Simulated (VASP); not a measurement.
# O (Pm-3m) in VASP: single point with LDA

Aim: the single point of O with LDA.

All numbers are computed with VASP 6.6.1; they aren't measurements. Logs are shortened: lines on timing, memory, paths and dates and some standing lists are left out, and cuts for length are marked.

## (1) The cell of the first run

It takes space group Pm-3m (No. 221, cubic). The conventional cell has a = 4.284 Å, b = 4.284 Å, c = 4.284 Å, α = 90.00°, β = 90.00°, γ = 90.00°. O (site symmetry 4/mmm) has 8 O at 3.03 Å within 4.0 Å.

## (2) Single point, LDA

Input file INCAR:

```
PREC = Accurate ; ENCUT = 600
EDIFF = 1E-6 ; ISMEAR = 1
SIGMA = 0.1 ; LREAL = F
LASPH = T ; NELM = 120
ALGO = Normal ; ISIF = 2
LWAVE = F ; LCHARG = F
GGA = CA ; NBANDS = 16
GGA_COMPAT = F
```

Input file KPOINTS:

```
Automatic mesh
0
Gamma
  6 6 6
```

Input file POSCAR:

```
O
1.0
    4.2842040000      0.0000000000      0.0000000000
    0.0000000000      4.2842040000      0.0000000000
    0.0000000000      0.0000000000      4.2842040000
O
3
Direct
    0.5000000000      0.5000000000      0.0000000000
    0.5000000000      0.0000000000      0.5000000000
    0.0000000000      0.5000000000      0.5000000000
```

Potentials or basis: VASP PAW LDA potentials, release 64 (O).

Run with:

```sh
cat potpaw_LDA.64/O/POTCAR > POTCAR
mpirun -np 1 vasp_std > vasp.out
```

OUTCAR:

```text
PREC = Accurate
   ENCUT = 600
   EDIFF = 1E-6
   ISMEAR = 1
   LREAL = F
   LASPH = T
   NELM = 120
   ISIF = 2
   GGA = CA

 ion  position               nearest neighbor table
   1  0.500  0.500  0.000-
   2  0.500  0.000  0.500-
   3  0.000  0.500  0.500-

  LATTYP: Found a simple cubic cell.
 ALAT       =     4.2842040000

  Lattice vectors:

 A1 = (   4.2842040000,   0.0000000000,   0.0000000000)
 A2 = (   0.0000000000,   4.2842040000,   0.0000000000)
 A3 = (   0.0000000000,   0.0000000000,   4.2842040000)

Analysis of symmetry for initial positions (statically):
=====================================================================
 Subroutine PRICEL returns:
 Original cell was already a primitive cell.

 Routine SETGRP: Setting up the symmetry group for a
 simple cubic supercell.

 Subroutine GETGRP returns: Found 48 space group operations
 (whereof 48 operations were pure point group operations)
 out of a pool of 48 trial point group operations.

The static configuration has the point symmetry O_h .

Analysis of symmetry for dynamics (positions and initial velocities):
=====================================================================
 Subroutine PRICEL returns:
 Original cell was already a primitive cell.

 Routine SETGRP: Setting up the symmetry group for a
 simple cubic supercell.

 Subroutine GETGRP returns: Found 48 space group operations
 (whereof 48 operations were pure point group operations)
 out of a pool of 48 trial point group operations.

The dynamic configuration has the point symmetry O_h .

 Subroutine INISYM returns: Found 48 space group operations
 (whereof 48 operations are pure point group operations),
 and found     1 'primitive' translations

----------------------------------------------------------------------------------------

                                     Primitive cell

  volume of cell :      78.6340

  direct lattice vectors                    reciprocal lattice vectors
     4.284204000  0.000000000  0.000000000     0.233415589  0.000000000  0.000000000
     0.000000000  4.284204000  0.000000000     0.000000000  0.233415589  0.000000000
     0.000000000  0.000000000  4.284204000     0.000000000  0.000000000  0.233415589

  length of vectors
     4.284204000  4.284204000  4.284204000     0.233415589  0.233415589  0.233415589

  position of ions in fractional coordinates (direct lattice)
     0.500000000  0.500000000  0.000000000
     0.500000000  0.000000000  0.500000000
     0.000000000  0.500000000  0.500000000

  ion indices of the primitive-cell ions
   primitive index   ion index
                 1           1
                 2           2
                 3           3

----------------------------------------------------------------------------------------

 KPOINTS: Automatic mesh

Automatic generation of k-mesh.
 Grid dimensions read from file:
 generate k-points for:    6    6    6

 Generating k-lattice:

  Cartesian coordinates                     Fractional coordinates (reciprocal lattice)
     0.038902598  0.000000000  0.000000000     0.166666667  0.000000000  0.000000000
     0.000000000  0.038902598  0.000000000     0.000000000  0.166666667  0.000000000
     0.000000000  0.000000000  0.038902598     0.000000000  0.000000000  0.166666667

  Length of vectors
     0.038902598  0.038902598  0.038902598

  Shift w.r.t. Gamma in fractional coordinates (k-lattice)
     0.000000000  0.000000000  0.000000000

 Subroutine IBZKPT returns following result:
 ===========================================

 Found     20 irreducible k-points:

 Following reciprocal coordinates:
            Coordinates               Weight
  0.000000  0.000000  0.000000      1.000000
  0.166667  0.000000  0.000000      6.000000
  0.333333  0.000000  0.000000      6.000000
  0.500000  0.000000  0.000000      3.000000
  0.166667  0.166667  0.000000     12.000000
  0.333333  0.166667  0.000000     24.000000
[... 12 lines left out ...]
  0.500000  0.500000  0.333333      6.000000
  0.500000  0.500000  0.500000      1.000000
   k-points           NKPTS =     20   k-points in BZ     NKDIM =     20   number of bands    NBANDS=     16
   number of dos      NEDOS =    301   number of ions     NIONS =      3
   total plane-waves  NPLWV =  46656
   dimension x,y,z NGX =    36 NGY =   36 NGZ =   36
   dimension x,y,z NGXF=    72 NGYF=   72 NGZF=   72
   ions per type =               3
   NGX,Y,Z   is equivalent  to a cutoff of  13.97, 13.97, 13.97 a.u.
   NGXF,Y,Z  is equivalent  to a cutoff of  27.94, 27.94, 27.94 a.u.
 SYSTEM =  unknown system
   PREC   = accura    normal or accurate (medium, high low for compatibility)
   ISTART =      0    job   : 0-new  1-cont  2-samecut
   ICHARG =      2    charge: 1-file 2-atom 10-const
   ISPIN  =      1    spin polarized calculation?
   LNONCOLLINEAR =      F non collinear calculations
   LSORBIT =      F    spin-orbit coupling
   LASPH  =      T    aspherical Exc in radial PAW
   ENCUT  =  600.0 eV  44.10 Ry    6.64 a.u.   8.56  8.56  8.56*2*pi/ulx,y,z
   NELM   =    120;   NELMIN=  2; NELMDL= -5     # of ELM steps
   EDIFF  = 0.1E-05   stopping-criterion for ELM
   LREAL  =      F    real-space projection
   EDIFFG = 0.1E-04   stopping-criterion for IOM
   NSW    =      0    number of steps for IOM
   IBRION =     -1    ionic relax: 0-MD 1-quasi-New 2-CG
   NFREE  =      0    steps in history (QN), initial steepest desc. (CG)
   ISIF   =      2    stress and relaxation
   ISYM   =      2    0-nonsym 1-usesym 2-fastsym
   POTIM  = 0.5000    time-step for ionic-motion
   TEBEG  =    0.0;   TEEND  =   0.0 temperature during run
   PSTRESS=    0.0 pullay stress
   NELECT =      18.0000    total number of electrons
   NUPDOWN=      -1.0000    fix difference up-down
   EMIN   =  10.00;   EMAX   =-10.00  energy-range for DOS
   EFERMI =   0.00;   METHOD = LEGACY
   ISMEAR =     1;   SIGMA  =   0.10  broadening in eV -4-tet -1-fermi 0-gaus
   EFERMI_NEDOS =   21; number of points for ismear=-14 and -15
   IALGO  =     38    algorithm
   IMIX   =      4    mixing-type and parameters
     AMIX     =   0.40;   BMIX     =  1.00
     AMIX_MAG =   1.60;   BMIX_MAG =  1.00
  volume/ion in A,a.u.               =      26.21       176.88
  Fermi-wavevector in a.u.,A,eV,Ry     =   1.001449  1.892464 13.645285  1.002900
  Thomas-Fermi vector in A             =   2.133872
   LORBIT       =      0    0 simple, 1 ext, 2 COOP (PROOUT), +10 PAW based schemes
   GGA     = CA    functional components
   LHFCALC =     F    Hartree Fock is set to
   AEXX    =    0.0000 exact exchange contribution
   IVDW    =     0    specifies the selected vdW correction
   LEPSILON=     F    determine dielectric tensor
   LRPA    =     F    only Hartree local field effects (RPA)
 non-spin polarized calculation
 Methfessel and Paxton  Order N= 1 SIGMA  =   0.10
  energy-cutoff  :      600.00
  volume of cell :       78.63
 maximum number of plane-waves:      2638
 NGX is ok and might be reduce to    36
   NGX = 17   NGY = 17   NGZ = 17

 number of electron      18.0000015 magnetization

 Free energy of the ion-electron system (eV)
  ---------------------------------------------------
  ext. energy  EPLUGINS =         0.00000000
  ---------------------------------------------------
  free energy    TOTEN  =        -3.47200423 eV

  energy without entropy =       -3.47174701  energy(sigma->0) =       -3.47191849

 E-fermi :  -6.5160     XC(G=0):  -6.9194

 val. band max:       -6.5298312623   @ k =   0.3333   0.3333   0.0000
 cond. band min:      -6.5137798058   @ k =   0.1667   0.1667   0.0000
 fundamental gap:      0.0160514566
 Fermi energy:        -6.5159845936

 k-point     1 :       0.0000    0.0000    0.0000
  band No.  band energies     occupation
      1     -21.8530      2.00000
      2     -21.2339      2.00000
      3     -21.2339      2.00000
      4      -7.6203      2.00000
      5      -7.6203      2.00000
      6      -7.6203      2.00000
[... 8 lines left out ...]
     15       8.5971      0.00000
     16       8.5971      0.00000

 k-point     2 :       0.1667    0.0000    0.0000
  band No.  band energies     occupation
      1     -21.8169      2.00000
      2     -21.2710      2.00000
      3     -21.2324      2.00000
      4      -7.5662      2.00000
      5      -7.5662      2.00000
      6      -7.5639      2.00000
[... 8 lines left out ...]
     15       7.8577      0.00000
     16       8.8420      0.00000

 k-point     3 :       0.3333    0.0000    0.0000
  band No.  band energies     occupation
      1     -21.7235      2.00000
      2     -21.3667      2.00000
      3     -21.2293      2.00000
      4      -7.4328      2.00000
      5      -7.4328      2.00000
      6      -7.3887      2.00000
[... 8 lines left out ...]
     15       7.9831      0.00000
     16       9.4033      0.00000

 k-point     4 :       0.5000    0.0000    0.0000
  band No.  band energies     occupation
      1     -21.6480      2.00000
      2     -21.4433      2.00000
      3     -21.2277      2.00000
      4      -7.3416      2.00000
      5      -7.3416      2.00000
      6      -7.1390      2.00000
[... 8 lines left out ...]
     15       8.2624      0.00000
     16       9.7391      0.00000
[... 248 lines left out ...]
 k-point    18 :       0.5000    0.3333    0.3333
  band No.  band energies     occupation
      1     -21.4817      2.00000
      2     -21.4288      2.00000
      3     -21.3762      2.00000
      4      -8.0888      2.00000
      5      -7.4999      2.00000
      6      -7.4365      2.00000
[... 8 lines left out ...]
     15       7.3264      0.00000
     16       7.8240      0.00000

 k-point    19 :       0.5000    0.5000    0.3333
  band No.  band energies     occupation
      1     -21.4271      2.00000
      2     -21.4264      2.00000
      3     -21.4264      2.00000
      4      -8.1842      2.00000
      5      -7.5647      2.00000
      6      -7.4588      2.00000
[... 8 lines left out ...]
     15       6.9842      0.00000
     16       7.6524      0.00000

 k-point    20 :       0.5000    0.5000    0.5000
  band No.  band energies     occupation
      1     -21.4240      2.00000
      2     -21.4240      2.00000
      3     -21.4240      2.00000
      4      -8.2941      2.00000
      5      -7.5551      2.00000
      6      -7.5551      2.00000
[... 8 lines left out ...]
     15       7.6409      0.00000
     16       7.6409      0.00000

------------------------ aborting loop because EDIFF is reached ----------------------------------------

  FORCE on cell =-STRESS in cart. coord.  units (eV):
  Direction    XX          YY          ZZ          XY          YZ          ZX
  --------------------------------------------------------------------------------------
  -------------------------------------------------------------------------------------
  Total       -5.5693547     -5.5693547     -5.5693547     -0.0000000      0.0000000      0.0000000
  in kB     -113.4762655   -113.4762655   -113.4762655     -0.0000000      0.0000000      0.0000000
  external PRESSURE =    -113.4762655 kB  Pullay stress =       0.0000000 kB

 VOLUME and BASIS-vectors are now :
 -----------------------------------------------------------------------------
  energy-cutoff  :      600.00
  volume of cell :       78.63
      direct lattice vectors                 reciprocal lattice vectors
     4.284204000  0.000000000  0.000000000     0.233415589  0.000000000  0.000000000
     0.000000000  4.284204000  0.000000000     0.000000000  0.233415589  0.000000000
     0.000000000  0.000000000  4.284204000     0.000000000  0.000000000  0.233415589

 POSITION                                       TOTAL-FORCE (eV/Angst)
 -----------------------------------------------------------------------------------
      2.14210      2.14210      0.00000         0.000000      0.000000      0.000000
      2.14210      0.00000      2.14210         0.000000      0.000000      0.000000
      0.00000      2.14210      2.14210         0.000000      0.000000      0.000000
 -----------------------------------------------------------------------------------
    total drift:                                0.000000      0.000000      0.000000

  FREE ENERGIE OF THE ION-ELECTRON SYSTEM (eV)
  ---------------------------------------------------
  free  energy   TOTEN  =        -3.4720042295 eV

  energy  without entropy=       -3.4717470143  energy(sigma->0) =       -3.47191849
```

It took 28 s on 1 thread of Intel Xeon 8259CL, shared host; peak memory 0.16 GiB.

Results:

| Quantity | Value |
| --- | --- |
| Free energy | -3.4720 eV |
| Pressure | -11.3 GPa |
| Band gap on the k mesh | zero (bands 9 and 10 overlap by 0.48 eV) |

Caveat: the cell stands under tension.
